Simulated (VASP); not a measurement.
A run of VASP 6.6.1 is set up as follows.

The input INCAR:

```
PREC = Accurate
ENCUT = 500
EDIFF = 1E-8
ISMEAR = 0
SIGMA = 0.01
LREAL = False
LASPH = True
NELM = 120
ALGO = Normal
ISIF = 2
LWAVE = False
LCHARG = True
GGA = PS
NBANDS = 16
IBRION = 8
NSW = 1
LEPSILON = True
GGA_COMPAT = False
```

File KPOINTS:

```
Automatic mesh
0
Gamma
  8 8 8
```

File POSCAR:

```
ZnS
1.0
    0.0000000000      2.6783224606      2.6783224606
    2.6783224606      0.0000000000      2.6783224606
    2.6783224606      2.6783224606      0.0000000000
Zn S
1 1
Direct
    0.2500000000      0.2500000000      0.2500000000
    0.0000000000      0.0000000000      0.0000000000
```

Potentials or basis: VASP PAW PBE potentials, release 64 (Zn, S).

Launch:

```console
$ cat potpaw_PBE.64/Zn/POTCAR potpaw_PBE.64/S/POTCAR > POTCAR
$ mpirun -np 1 vasp_std > vasp.out
```

(1) What does it give for the electronic dielectric tensor (diagonal)?

(2) Predict the Born charges (mean of the diagonal).

(3) Estimate the highest phonon frequency at Γ, LO-TO splitting left out.

Results:

(1) 6.17.

(2) Zn +1.97; S -1.97 e.

(3) 280 cm⁻¹.

The PBEsol phonon run behind this took 6 min of wall time on one MPI rank of Intel Xeon Platinum 8259CL (Skylake/Cascade Lake). The host was shared, so the time is rough.
